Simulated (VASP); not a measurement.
GaSb:

```
Sb Ga
1.0
     0.00000    3.05900    3.05900
     3.05900    0.00000    3.05900
     3.05900    3.05900    0.00000
Sb Ga
1 1
Direct
  0.75000 0.75000 0.75000
  0.00000 0.00000 0.00000
```

Base run:

* Program: VASP 6.6.1
* Functional: PBE0
* Potentials or basis: VASP PAW PBE potentials, release 64 (Sb, Ga_d)
* Cutoff: 520 eV
* k mesh: 6 × 6 × 6
* Occupations: fermi-dirac, width 0.05 eV
* Spin: no spin polarisation

Its results: band gap on the k mesh 1.45 eV; pressure -0.2 GPa.

Task: The run is repeated on the same cell with these changes: functional from PBE0 to r2SCAN0; k mesh from 6 × 6 × 6 to 4 × 4 × 4. What comes out?

Result: Band gap on the k mesh 1.81 eV; pressure -1.1 GPa.

Several settings changed at once.

Caveats: some runs use coarse meshes; the PAW data sets were made with another functional, which shifts forces and pressure a little; spin-orbit coupling is left out, which moves the levels of the heavy elements.

A k mesh can miss the band edges.

Wall times with 2 atoms in the input: r2SCAN0 single point, 11 min on one MPI rank of AMD EPYC 9R45 (Zen 5); PBE0 single point, 45 min on one MPI rank of virtual AMD Turin. The times give a sense of scale, and aren't a controlled comparison. The hosts were shared with other jobs.
